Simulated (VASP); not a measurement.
CuH3, 4 atoms in the cell. It takes space group Pm-3m (No. 221, cubic). The conventional cell has a = 3.208 Å, b = 3.208 Å, c = 3.208 Å, α = 90.00°, β = 90.00°, γ = 90.00°. Within 3.0 Å of Cu (site symmetry m-3m) lie 12 H at 2.27 Å. H (site symmetry 4/mmm) has 4 Cu at 2.27 Å and 8 H at 2.27 Å within 3.0 Å. The cell was generated, and may not be a known phase.

* Program: VASP 6.6.1
* Task: single point
* Functional: PBE
* Potentials or basis: VASP PAW PBE potentials, release 64 (Cu, H)
* Cutoff: 600 eV
* k mesh: 6 × 6 × 6
* Occupations: gaussian, width 0.1 eV
* Spin: no spin polarisation
* Dipole correction: no
* Further INCAR settings: ALGO = Normal; EDIFF = 1e-06; NBANDS = 15

Potentials or basis: VASP PAW PBE potentials, release 64 (Cu, H).

Run with:

```bash
$ cat potpaw_PBE.64/Cu/POTCAR potpaw_PBE.64/H/POTCAR > POTCAR
$ mpirun -np 1 vasp_std > vasp.out
```

Hardware: 1 thread of Intel(R) Xeon(R) Processor (Emerald Rapids) (shared host).

Problem. Estimate the wall time of this run.

Solution. Run time: 13 s on 1 thread of Intel(R) Xeon(R) Processor (Emerald Rapids) (shared host), peak memory 0.16 GiB. Counts: scf iterations 15, k points 20.
